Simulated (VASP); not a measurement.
# AlCo3 (Pm-3m) in VASP: notebook

AlCo3 is run at these levels: r2SCAN, r2SCAN+rVV10, r2SCAN+D3(BJ); tasks: single point.

Everything below comes from runs of VASP 6.6.1. Logs are shortened: lines on timing, memory, paths and dates and some standing lists are left out, and cuts for length are marked.

## 1. The cell of the first run

It takes space group Pm-3m (No. 221, cubic). The conventional cell has a = 3.497 Å, b = 3.497 Å, c = 3.497 Å, α = 90.00°, β = 90.00°, γ = 90.00°. Al (site symmetry m-3m) has 12 Co at 2.47 Å within 3.3 Å. Within 3.3 Å of Co (site symmetry 4/mmm) lie 4 Al at 2.47 Å and 8 Co at 2.47 Å.

## 2. Single point, r2SCAN

Input file POSCAR:

```
AlCo3
1.0
    3.4973102932      0.0000000000      0.0000000000
    0.0000000000      3.4973102932      0.0000000000
    0.0000000000      0.0000000000      3.4973102932
Al Co
1 3
Direct
    0.0000000000      0.0000000000      0.0000000000
    0.5000000000      0.5000000000      0.0000000000
    0.5000000000      0.0000000000      0.5000000000
    0.0000000000      0.5000000000      0.5000000000
```

Input file INCAR.step1:

```
SYSTEM = AlCo3
PREC = Accurate ; ENCUT = 520
ISMEAR = 0 ; SIGMA = 0.1
LREAL = .False. ; LASPH = .True.
NELM = 60 ; NBANDS = 23
GGA = PE ; ALGO = Normal
EDIFF = 1E-4 ; LWAVE = .True.
LCHARG = .False.
```

Input file INCAR.step2:

```
SYSTEM = AlCo3
PREC = Accurate ; ENCUT = 520
EDIFF = 1E-6 ; ISMEAR = 0
SIGMA = 0.1 ; LREAL = .False.
LASPH = .True. ; NELM = 60
ALGO = Normal ; ISIF = 2
LWAVE = .False. ; LCHARG = .True.
METAGGA = R2SCAN ; LMIXTAU = .True.
LELF = .True. ; LVHAR = .True.
NBANDS = 23 ; ISTART = 1
```

Input file KPOINTS:

```
regular mesh
0
Gamma
  12 12 12
  0 0 0
```

Potentials or basis: VASP PAW PBE potentials, release 64 (Al, Co).

Run with:

```sh
cat potpaw_PBE.64/Al/POTCAR potpaw_PBE.64/Co/POTCAR > POTCAR
cp INCAR.step1 INCAR
mpirun -np 1 vasp_std > vasp.out
cp INCAR.step2 INCAR
mpirun -np 1 vasp_std > vasp.out
```

OUTCAR:

```text
SYSTEM = AlCo3
   PREC = Accurate
   ENCUT = 520
   EDIFF = 1E-6
   ISMEAR = 0
   LREAL = .False.
   LASPH = .True.
   NELM = 60
   ISIF = 2
   METAGGA = R2SCAN
   ISTART = 1

 ion  position               nearest neighbor table
   1  0.000  0.000  0.000-   2 2.47   3 2.47   4 2.47   3 2.47   4 2.47   2 2.47   4 2.47   4 2.47
                             2 2.47   3 2.47   3 2.47   2 2.47
   2  0.500  0.500  0.000-   1 2.47   3 2.47   4 2.47   3 2.47   4 2.47   1 2.47   3 2.47   3 2.47
                             1 2.47   4 2.47   4 2.47   1 2.47
   3  0.500  0.000  0.500-   1 2.47   2 2.47   4 2.47   1 2.47   2 2.47   2 2.47   4 2.47   2 2.47
                             1 2.47   4 2.47   1 2.47   4 2.47
   4  0.000  0.500  0.500-   1 2.47   2 2.47   3 2.47   1 2.47   2 2.47   1 2.47   3 2.47   1 2.47
                             2 2.47   3 2.47   2 2.47   3 2.47

  LATTYP: Found a simple cubic cell.
 ALAT       =     3.4973102932

  Lattice vectors:

 A1 = (   3.4973102932,   0.0000000000,   0.0000000000)
 A2 = (   0.0000000000,   3.4973102932,   0.0000000000)
 A3 = (   0.0000000000,   0.0000000000,   3.4973102932)

Analysis of symmetry for initial positions (statically):
=====================================================================
 Subroutine PRICEL returns:
 Original cell was already a primitive cell.

 Routine SETGRP: Setting up the symmetry group for a
 simple cubic supercell.

 Subroutine GETGRP returns: Found 48 space group operations
 (whereof 48 operations were pure point group operations)
 out of a pool of 48 trial point group operations.

The static configuration has the point symmetry O_h .

Analysis of symmetry for dynamics (positions and initial velocities):
=====================================================================
 Subroutine PRICEL returns:
 Original cell was already a primitive cell.

 Routine SETGRP: Setting up the symmetry group for a
 simple cubic supercell.

 Subroutine GETGRP returns: Found 48 space group operations
 (whereof 48 operations were pure point group operations)
 out of a pool of 48 trial point group operations.

The dynamic configuration has the point symmetry O_h .

 Subroutine INISYM returns: Found 48 space group operations
 (whereof 48 operations are pure point group operations),
 and found     1 'primitive' translations

----------------------------------------------------------------------------------------

                                     Primitive cell

  volume of cell :      42.7762

  direct lattice vectors                    reciprocal lattice vectors
     3.497310293  0.000000000  0.000000000     0.285934022  0.000000000  0.000000000
     0.000000000  3.497310293  0.000000000     0.000000000  0.285934022  0.000000000
     0.000000000  0.000000000  3.497310293     0.000000000  0.000000000  0.285934022

  length of vectors
     3.497310293  3.497310293  3.497310293     0.285934022  0.285934022  0.285934022

  position of ions in fractional coordinates (direct lattice)
     0.000000000  0.000000000  0.000000000
     0.500000000  0.500000000  0.000000000
     0.500000000  0.000000000  0.500000000
     0.000000000  0.500000000  0.500000000

  ion indices of the primitive-cell ions
   primitive index   ion index
                 1           1
                 2           2
                 3           3
                 4           4

----------------------------------------------------------------------------------------

 KPOINTS: regular mesh

Automatic generation of k-mesh.
 Grid dimensions read from file:
 generate k-points for:   12   12   12

 Generating k-lattice:

  Cartesian coordinates                     Fractional coordinates (reciprocal lattice)
     0.023827835  0.000000000  0.000000000     0.083333333  0.000000000  0.000000000
     0.000000000  0.023827835  0.000000000     0.000000000  0.083333333  0.000000000
     0.000000000  0.000000000  0.023827835     0.000000000  0.000000000  0.083333333

  Length of vectors
     0.023827835  0.023827835  0.023827835

  Shift w.r.t. Gamma in fractional coordinates (k-lattice)
     0.000000000  0.000000000  0.000000000

 Subroutine IBZKPT returns following result:
 ===========================================

 Found     84 irreducible k-points:

 Following reciprocal coordinates:
            Coordinates               Weight
  0.000000  0.000000  0.000000      1.000000
  0.083333  0.000000  0.000000      6.000000
  0.166667  0.000000  0.000000      6.000000
  0.250000  0.000000  0.000000      6.000000
  0.333333  0.000000  0.000000      6.000000
  0.416667  0.000000  0.000000      6.000000
[... 16 lines left out ...]
  0.333333  0.333333  0.000000     12.000000
  0.416667  0.333333  0.000000     24.000000
 [... further k-points ...]
   k-points           NKPTS =     84   k-points in BZ     NKDIM =     84   number of bands    NBANDS=     23
   number of dos      NEDOS =    301   number of ions     NIONS =      4
   total plane-waves  NPLWV =  21952
   dimension x,y,z NGX =    28 NGY =   28 NGZ =   28
   dimension x,y,z NGXF=    56 NGYF=   56 NGZF=   56
   ions per type =               1   3
   NGX,Y,Z   is equivalent  to a cutoff of  13.31, 13.31, 13.31 a.u.
   NGXF,Y,Z  is equivalent  to a cutoff of  26.62, 26.62, 26.62 a.u.
 SYSTEM =  AlCo3
   PREC   = accura    normal or accurate (medium, high low for compatibility)
   ISTART =      1    job   : 0-new  1-cont  2-samecut
   ICHARG =      0    charge: 1-file 2-atom 10-const
   ISPIN  =      1    spin polarized calculation?
   LNONCOLLINEAR =      F non collinear calculations
   LSORBIT =      F    spin-orbit coupling
   LASPH  =      T    aspherical Exc in radial PAW
   ENCUT  =  520.0 eV  38.22 Ry    6.18 a.u.   6.50  6.50  6.50*2*pi/ulx,y,z
   NELM   =     60;   NELMIN=  2; NELMDL=  0     # of ELM steps
   EDIFF  = 0.1E-05   stopping-criterion for ELM
   LREAL  =      F    real-space projection
   EDIFFG = 0.1E-04   stopping-criterion for IOM
   NSW    =      0    number of steps for IOM
   IBRION =     -1    ionic relax: 0-MD 1-quasi-New 2-CG
   NFREE  =      0    steps in history (QN), initial steepest desc. (CG)
   ISIF   =      2    stress and relaxation
   ISYM   =      2    0-nonsym 1-usesym 2-fastsym
   POTIM  = 0.5000    time-step for ionic-motion
   TEBEG  =    0.0;   TEEND  =   0.0 temperature during run
   PSTRESS=    0.0 pullay stress
   NELECT =      30.0000    total number of electrons
   NUPDOWN=      -1.0000    fix difference up-down
   EMIN   =  10.00;   EMAX   =-10.00  energy-range for DOS
   EFERMI =   0.00;   METHOD = LEGACY
   ISMEAR =     0;   SIGMA  =   0.10  broadening in eV -4-tet -1-fermi 0-gaus
   EFERMI_NEDOS =   21; number of points for ismear=-14 and -15
   IALGO  =     38    algorithm
   IMIX   =      4    mixing-type and parameters
     AMIX     =   0.40;   BMIX     =  1.00
     AMIX_MAG =   1.60;   BMIX_MAG =  1.00
  volume/ion in A,a.u.               =      10.69        72.17
  Fermi-wavevector in a.u.,A,eV,Ry     =   1.454502  2.748611 28.784172  2.115577
  Thomas-Fermi vector in A             =   2.571646
   LORBIT       =      0    0 simple, 1 ext, 2 COOP (PROOUT), +10 PAW based schemes
   METAGGA = R2SCAN    functional components
   LHFCALC =     F    Hartree Fock is set to
   AEXX    =    0.0000 exact exchange contribution
   IVDW    =     0    specifies the selected vdW correction
   LEPSILON=     F    determine dielectric tensor
   LRPA    =     F    only Hartree local field effects (RPA)
 non-spin polarized calculation
 Gauss-broadening in eV      SIGMA  =   0.10
  energy-cutoff  :      520.00
  volume of cell :       42.78
 maximum number of plane-waves:      1189
 NGX is ok and might be reduce to    28
   NGX = 13   NGY = 13   NGZ = 13

 number of electron      29.9999963 magnetization

 Free energy of the ion-electron system (eV)
  ---------------------------------------------------
  ext. energy  EPLUGINS =         0.00000000
  ---------------------------------------------------
  free energy    TOTEN  =       -46.19170313 eV

  energy without entropy =      -46.16011288  energy(sigma->0) =      -46.17590801

 E-fermi :  10.5093     XC(G=0): -14.2060

 val. band max:       10.5019412957   @ k =   0.3333   0.1667   0.0000
 cond. band min:      10.5109326852   @ k =   0.2500   0.2500   0.0000
 fundamental gap:      0.0089913895
 Fermi energy:        10.5092655836

 k-point     1 :       0.0000    0.0000    0.0000
  band No.  band energies     occupation
      1      -0.0843      2.00000
      2       5.7539      2.00000
      3       6.7351      2.00000
      4       6.7351      2.00000
      5       7.2516      2.00000
      6       7.2516      2.00000
[... 15 lines left out ...]
     22      19.4917      0.00000
     23      24.1811      0.00000

 k-point     2 :       0.0833    0.0000    0.0000
  band No.  band energies     occupation
      1       0.0091      2.00000
      2       5.7904      2.00000
      3       6.6725      2.00000
      4       6.8007      2.00000
      5       7.2659      2.00000
      6       7.2659      2.00000
[... 15 lines left out ...]
     22      19.7466      0.00000
     23      23.7697      0.00000

 k-point     3 :       0.1667    0.0000    0.0000
  band No.  band energies     occupation
      1       0.2869      2.00000
      2       5.8575      2.00000
      3       6.4867      2.00000
      4       6.9905      2.00000
      5       7.3064      2.00000
      6       7.3064      2.00000
[... 15 lines left out ...]
     22      20.7382      0.00000
     23      22.5269      0.00000
[... 495 lines left out ...]
 k-point    23 :       0.3333    0.3333    0.0000
  band No.  band energies     occupation
      1       2.6583      2.00000
      2       5.7814      2.00000
      3       5.9131      2.00000
      4       7.1838      2.00000
      5       7.3351      2.00000
      6       7.8553      2.00000
[... 15 lines left out ...]
     22      20.6881      0.00000
     23      21.4802      0.00000

 k-point    24 :       0.4167    0.3333    0.0000
  band No.  band energies     occupation
      1       3.2956      2.00000
      2       5.1395      2.00000
      3       6.1353      2.00000
      4       7.2444      2.00000
      5       7.3472      2.00000
      6       8.0349      2.00000
[... 15 lines left out ...]
     22      19.7590      0.00000
     23      21.7421      0.00000

 [... further k-points ...]

------------------------ aborting loop because EDIFF is reached ----------------------------------------

  FORCE on cell =-STRESS in cart. coord.  units (eV):
  Direction    XX          YY          ZZ          XY          YZ          ZX
  --------------------------------------------------------------------------------------
  -------------------------------------------------------------------------------------
  Total       -0.0244691     -0.0244691     -0.0244691      0.0000000      0.0000000     -0.0000000
  in kB       -0.9164872     -0.9164872     -0.9164872      0.0000000      0.0000000     -0.0000000
  external PRESSURE =      -0.9164872 kB  Pullay stress =       0.0000000 kB

 VOLUME and BASIS-vectors are now :
 -----------------------------------------------------------------------------
  energy-cutoff  :      520.00
  volume of cell :       42.78
      direct lattice vectors                 reciprocal lattice vectors
     3.497310293  0.000000000  0.000000000     0.285934022  0.000000000  0.000000000
     0.000000000  3.497310293  0.000000000     0.000000000  0.285934022  0.000000000
     0.000000000  0.000000000  3.497310293     0.000000000  0.000000000  0.285934022

 POSITION                                       TOTAL-FORCE (eV/Angst)
 -----------------------------------------------------------------------------------
      0.00000      0.00000      0.00000         0.000000      0.000000      0.000000
      1.74866      1.74866      0.00000         0.000000      0.000000      0.000000
      1.74866      0.00000      1.74866         0.000000      0.000000      0.000000
      0.00000      1.74866      1.74866         0.000000      0.000000      0.000000
 -----------------------------------------------------------------------------------
    total drift:                                0.000000      0.000000      0.000000

  FREE ENERGIE OF THE ION-ELECTRON SYSTEM (eV)
  ---------------------------------------------------
  free  energy   TOTEN  =       -46.1917031336 eV

  energy  without entropy=      -46.1601128784  energy(sigma->0) =      -46.17590801
```

Run time: 5 min. Hardware: 1 thread of Intel Xeon 8259CL, shared host; peak memory 0.21 GiB.

Results:

| Item | Value |
| --- | --- |
| Free energy | -46.1917 eV |
| Pressure | -0.1 GPa |
| Band gap on the k mesh | zero (bands 15 and 16 overlap by 1.21 eV) |

Caveat: the PAW data sets were made with another functional, which shifts forces and pressure a little; the run has no spin polarisation. Spin polarisation is off, so any magnetic state and its effect on volume and gap are missing.

[end of part 1 of 2]
